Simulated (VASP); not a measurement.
Here is a VASP 6.6.1 calculation.

Contents of INCAR:

```
SYSTEM = Ti2W
  PREC = Accurate
  ENCUT = 600
  EDIFF = 1E-6
  ISMEAR = 0
  SIGMA = 0.1
  LREAL = .False.
  LASPH = .True.
  NELM = 100
  ALGO = Fast
  ISIF = 3
  LWAVE = .False.
  LCHARG = .False.
  GGA = PE
  IBRION = 2
  NSW = 100
  EDIFFG = -0.01
```

File KPOINTS:

```
regular mesh
0
Gamma
  10 10 6
  0 0 0
```

Contents of POSCAR:

```
Ti2W
1.0
    3.7327545623      0.0000000000      0.0000000000
    0.0000000000      3.7327545623      0.0000000000
    0.0000000000      0.0000000000      7.5152439524
Ti W
4 2
Direct
    0.0000000000      0.0000000000      0.0000000000
    0.5000000000      0.5000000000      0.0000000000
    0.0000000000      0.5000000000      0.3663287126
    0.5000000000      0.0000000000      0.6336712874
    0.0000000000      0.5000000000      0.7378497352
    0.5000000000      0.0000000000      0.2621502648
```

Potentials or basis: VASP PAW PBE potentials, release 64 (Ti_sv, W_sv).

Run with:

```console
$ cat potpaw_PBE.64/Ti_sv/POTCAR potpaw_PBE.64/W_sv/POTCAR > POTCAR
$ mpirun -np 1 vasp_std > vasp.out
```

Q: What does it give for the space group after relaxing (to 0.1 Å)?

A: P4/nmm (No. 129).

Q: Predict the band gap on the k mesh.

A: Zero (bands 38 and 39 overlap by 0.81 eV).

Q: What does it give for the relaxed volume?

A: 17.43 Å³/atom.

Final structure:
```
Ti W
1.0
     3.74322    0.00000    0.00000
     0.00000    3.74322    0.00000
     0.00000    0.00000    7.46502
Ti W
4 2
Direct
  0.00000 0.00000 0.00000
  0.50000 0.50000 0.00000
  0.00000 0.50000 0.36432
  0.50000 0.00000 0.63568
  0.00000 0.50000 0.73709
  0.50000 0.00000 0.26291
```

Caveat: spin-orbit coupling is left out, which moves the levels of the heavy elements.

Run time: the PBE cell relaxation behind this (6 atoms in its input) needed 1.8 h of wall time on one MPI rank of virtual AMD Turin. The host was shared with other jobs.
